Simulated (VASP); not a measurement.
# Fe: single point with PBEsol

The system is Fe.

```
Fe
1.0
     3.70507    0.00000    0.00000
    -1.85254    3.20869    0.00000
     0.00000    0.00000    2.32740
Fe
3
Cartesian
  1.8525 3.2087 0.0000
  0.0000 2.1391 1.1637
  1.8525 1.0696 1.1637
```

This isn't the form of Fe at room conditions, which is bcc.

- Program: VASP 6.6.1
- Task: single point
- Functional: PBEsol
- Potentials or basis: VASP PAW PBE potentials, release 64 (Fe)
- Cutoff: 520 eV
- k mesh: 11 × 11 × 15
- Occupations: fermi-dirac, width 0.1 eV
- Spin: no spin polarisation

| Quantity | Value |
| --- | --- |
| Pressure | 30.1 GPa |
| Band gap on the k mesh | zero (bands 12 and 13 overlap by 1.70 eV) |

Stress tensor (GPa, compression positive):
```
31.10  0.00  0.00
 0.00 31.10  0.00
 0.00  0.00 28.05
```

Levels at points of the mesh, in eV from the Fermi level:
```tsv
k point	band 8	band 9	band 10	band 11	band 12	band 13	band 14	band 15	band 16	band 17
(0.00, 0.00, 0.00)	-2.12	-1.59	-1.59	-1.04	-1.04	-0.95	-0.95	1.14	1.14	8.75
```

Wall time 120 s on 1 thread of Intel Xeon 8259CL (shared host), peak memory 0.18 GiB.

Caveat: the cell stands under pressure; the PAW data sets were made with another functional, which shifts forces and pressure a little; the run has no spin polarisation. Spin polarisation is off, so any magnetic state and its effect on volume and gap are missing.
